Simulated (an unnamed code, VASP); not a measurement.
## Al3GaN4: VASP beside the unnamed code

POSCAR

```
Al3GaN4
1.0
    3.1148907773      0.0000000000      0.0000000000
    0.0000000000      3.1148907773      0.0000000000
    0.0000000000      0.0000000000      8.7888693569
Al N Ga
3 4 1
Direct
    0.0000000000      0.0000000000      0.7537727936
    0.5000000000      0.5000000000      0.0000000000
    0.0000000000      0.0000000000      0.2462272064
    0.0000000000      0.5000000000      0.8767730948
    0.5000000000      0.0000000000      0.1232269052
    0.0000000000      0.5000000000      0.3677958638
    0.5000000000      0.0000000000      0.6322041362
    0.5000000000      0.5000000000      0.5000000000
```

INCAR.step1

```
  ALGO = Normal
  EDIFF = 1E-4
  ENCUT = 520
  GGA = PE
  ISMEAR = 0
  LASPH = True
  LCHARG = False
  LREAL = False
  LWAVE = True
  NBANDS = 31
  NELM = 100
  PREC = Accurate
  SIGMA = 0.01
```

Contents of INCAR.step2:

```
  ALGO = Normal
  EDIFF = 1E-6
  ENCUT = 520
  ISIF = 2
  ISMEAR = 0
  ISTART = 1
  LASPH = True
  LCHARG = False
  LMIXTAU = True
  LREAL = False
  LWAVE = False
  METAGGA = R2SCAN
  NBANDS = 31
  NELM = 100
  PREC = Accurate
  SIGMA = 0.01
```

The input KPOINTS:

```
k-points
0
Gamma
  6 6 4
```

Input for the unnamed code:

```yaml
crystal:
  lattice:
    - [3.1148907773, 0.0, 0.0]
    - [0.0, 3.1148907773, 0.0]
    - [0.0, 0.0, 8.7888693569]
  atoms:
    - { symbol: Al, position: [0.0, 0.0, 0.7537727936] }
    - { symbol: "N", position: [0.0, 0.5, 0.8767730948] }
    - { symbol: Al, position: [0.5, 0.5, 0.0] }
    - { symbol: "N", position: [0.5, 0.0, 0.1232269052] }
    - { symbol: Al, position: [0.0, 0.0, 0.2462272064] }
    - { symbol: "N", position: [0.0, 0.5, 0.3677958638] }
    - { symbol: Ga, position: [0.5, 0.5, 0.5] }
    - { symbol: "N", position: [0.5, 0.0, 0.6322041362] }
kpoints:
  mp_grid: { grid: [6, 6, 4] }
hamiltonian:
  xc: r2scan
scf:
  occupations: { method: fixed }
  n_extra_bands: 6
output:
  forces: true
  stress: true
  eigenvalues: true
```

Alike in both runs: task single point; functional r2SCAN; k mesh 6 × 6 × 4; no spin polarisation.

|  | VASP | unnamed code |
| --- | --- | --- |
| version | VASP 6.6.1 | unnamed code |
| potentials or method | VASP PAW PBE potentials, release 64 (Al, N, Ga_d) | plane waves, PAW |
| plane-wave cutoff (eV) | 520 | 500 |
| occupations | gaussian, width 0.01 eV | fixed |
| valence electrons in the cell | 42 | 42 |

```csv
,VASP,unnamed code,unnamed code less VASP
gap on the k mesh at the Fermi level (eV),3.82,3.82,+0.009
pressure (GPa),0.0,0.0,+0.02
rms of the force components (eV/Å),0.027,0.000,-0.0267
```

VASP's potentials were made for PBE, not for r2SCAN.

Cost of the runs:

|  | VASP | unnamed code |
| --- | --- | --- |
| wall time | not given | 6.9 s |
| run on | 1 core | 2 threads |
| processor | Intel Xeon 6975P-C (Granite Rapids) | Arm Neoverse V2 |
| launch command | `mpirun -np 1 vasp_std > vasp.out` | `dft run input.yaml --threads 2 --pin off --max-ram 3686MiB --backend cpu --events-out ev --progress --plain --runs-dir out` |

Each time is that of a single run on a shared host, so it is rough. A run may also have computed things that aren't shown. The unnamed code was a development build. These times show the scale of the cost.
